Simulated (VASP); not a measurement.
A run of VASP 6.6.1 is set up as follows.

The input INCAR:

```
PREC = Accurate
ENCUT = 500
EDIFF = 1E-6
ISMEAR = 0
SIGMA = 0.02
LREAL = F
LASPH = T
NELM = 200
ALGO = Normal
ISIF = 2
LWAVE = F
LCHARG = T
LMAXMIX = 4
LDAU = T
LDAUTYPE = 2
LDAUL = -1 2
LDAUU = 0 6
LDAUJ = 0 0
LDAUPRINT = 1
GGA = PE
IVDW = 12
LELF = T
LVHAR = T
NBANDS = 64
GGA_COMPAT = F
```

Contents of KPOINTS:

```
regular mesh
0
Gamma
  12 12 1
```

Contents of POSCAR:

```
Te2Mo
1.0
    3.4966938702      0.0000000000      0.0000000000
   -1.7483469351      3.0282257209      0.0000000000
    0.0000000000      0.0000000000     27.4090622561
Te Mo
8 4
Direct
    0.3333333333      0.6666666667      0.8086925429
    0.3333333333      0.6666666667      0.3087048395
    0.6666666667      0.3333333333      0.5587004701
    0.6666666667      0.3333333333      0.0587124835
    0.6666666667      0.3333333333      0.6912951605
    0.6666666667      0.3333333333      0.1913074571
    0.3333333333      0.6666666667      0.9412875165
    0.3333333333      0.6666666667      0.4412995299
    0.3333333333      0.6666666667      0.6249978583
    0.3333333333      0.6666666667      0.1250100879
    0.6666666667      0.3333333333      0.8749899121
    0.6666666667      0.3333333333      0.3750021417
```

Potentials or basis: VASP PAW PBE potentials, release 64 (Te, Mo_sv).

Launch:

```console
$ cat potpaw_PBE.64/Te/POTCAR potpaw_PBE.64/Mo_sv/POTCAR > POTCAR
$ mpirun -np 1 vasp_std > vasp.out
```

Q: What does it give for the band gap on the k mesh?

A: 0.63 eV.

Q: What does it give for the pressure?

A: 2.2 GPa.

Q: What does it give for the largest force?

A: 0.339 eV/Å.

Q: What does it give for the dispersion energy per atom?

A: -0.554 eV.

Eigenvalues of the final occupation matrices:
```csv
site,spin,trace,eigenvalues
site 9 d,1,1.95,0.38 0.38 0.38 0.40 0.40
site 9 d,2,1.95,0.38 0.38 0.38 0.40 0.40
site 10 d,1,1.95,0.38 0.38 0.38 0.40 0.40
site 10 d,2,1.95,0.38 0.38 0.38 0.40 0.40
site 11 d,1,1.95,0.38 0.38 0.38 0.40 0.40
site 11 d,2,1.95,0.38 0.38 0.38 0.40 0.40
site 12 d,1,1.95,0.38 0.38 0.38 0.40 0.40
site 12 d,2,1.95,0.38 0.38 0.38 0.40 0.40
```

Caveat: spin-orbit coupling is left out, which moves the levels of the heavy elements; the U is typed as a test and isn't derived for this compound. A k mesh can miss the band edges.

Time and hardware: the PBE+D3(BJ)+U single point behind this (12 atoms in its input) took 11 min of wall time on one MPI rank of Intel Xeon 6975P-C (Granite Rapids). The host was shared with other jobs, which can slow a run.
